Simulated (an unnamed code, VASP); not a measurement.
# One calculation of Be2Ge, two programs

```xyz
9
Lattice="6.0127 0.0000 0.0000 -3.0064 5.2072 0.0000 0.0000 0.0000 3.8531" Properties=species:S:1:pos:R:3 pbc="T T T"
Be    0.4737    1.7346    0.9117
Be    1.2673    4.7501    2.1960
Be   -1.7410    3.9296    3.4804
Be    1.2654    1.2776    2.9414
Be    3.4801    3.4726    1.6571
Be    4.2737    0.4571    0.3727
Ge    2.0684    0.0000    1.2844
Ge   -1.0342    1.7913    2.5687
Ge    1.9722    3.4159    0.0000
```

Alike in both runs: functional PBE; k mesh 6 × 6 × 10; occupations gaussian, width 0.1 eV; no spin polarisation.

The unnamed code relaxed the structure, and its values are those at the end. VASP's run is a single point on that final structure, the one shown.

|  | VASP | unnamed code |
| --- | --- | --- |
| version | VASP 6.6.1 | unnamed code |
| potentials or method | VASP PAW PBE potentials, release 64 (Be, Ge_d) | scalar-relativistic, plane waves, PAW |
| plane-wave cutoff (eV) | 520 | 420 |
| valence electrons in the cell | 54 | 54 |

|  | VASP | unnamed code | unnamed code less VASP |
| --- | --- | --- | --- |
| gap on the k mesh at the Fermi level (eV) | none | none | - |
| pressure (GPa) | 0.0 | 0.0 | +0.03 |

A gap of «none» marks a metal or a gap that the smearing closes. The functional is the same, so the differences come from potentials, cutoffs and numerics.

Run times:

|  | unnamed code | VASP |
| --- | --- | --- |
| wall time | 177 s | not given |
| run on | 1 thread | 1 core |
| processor | Arm Neoverse V1 | AMD EPYC 9R45 (Zen 5) |
| launch command | `dft run input.yaml --threads 1 --pin off --max-ram 2560MiB --backend cpu --events-out ev --progress --plain --runs-dir out` | `mpirun -np 1 vasp_std > vasp.out` |

Each run was timed once on a host shared with other jobs, which can slow it. The unnamed code's time covers its whole relaxation, of 6 steps. The unnamed code was a development build. These times show the scale of the cost.
